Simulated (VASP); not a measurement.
Input of a VASP 6.6.1 run:

File INCAR:

```
SYSTEM = HCl
ALGO = Normal
EDIFF = 1E-7
EDIFFG = -0.03
ENCUT = 450
GGA = PE
GGA_COMPAT = .FALSE.
IBRION = 2
ISIF = 2
ISMEAR = 0
IVDW = 12
LASPH = .TRUE.
LCHARG = .FALSE.
LREAL = .FALSE.
LWAVE = .FALSE.
NELM = 120
NELMDL = -8
NELMIN = 4
NSW = 100
PREC = Accurate
SIGMA = 0.005
```

KPOINTS

```
k-points
0
G
  1 1 1
  0 0 0
```

The input POSCAR:

```
HCl
1.0
   11.7297382172      0.0000000000      0.0000000000
    0.0000000000     12.2297382172      0.0000000000
    0.0000000000      0.0000000000     12.7297382172
Cl H
1 1
Direct
    0.5163022600      0.5553465500      0.4942381900
    0.4939408000      0.4583930300      0.5057652500
```

Potentials or basis: VASP PAW PBE potentials, release 64 (Cl, H).

Launch:

```sh
$ cat potpaw_PBE.64/Cl/POTCAR potpaw_PBE.64/H/POTCAR > POTCAR
$ mpirun -np 1 vasp_gam > vasp.out
```

Task: What does it give for the gap between the frontier levels?

Result: 6.86 eV.

Task: Estimate the dispersion energy per atom.

Result: -0.004 eV.

Task: Estimate the energy gained by relaxing.

Result: 32.3 meV/atom.

Step by step:
```tsv
step	energy change (eV)	largest force (eV/Å)	pressure (GPa)
1	0.0000	2.2030	0.07
2	0.1988	3.0582	-0.13
3	-0.0645	0.0400	-0.01
4	-0.0645	0.0021	0.00
```

Time and hardware: the PBE+D3(BJ) relaxation behind this (2 atoms in its input) took 5.7 min of wall time on one MPI rank of Intel Xeon 8481C. The host was shared with other jobs, which can slow a run.
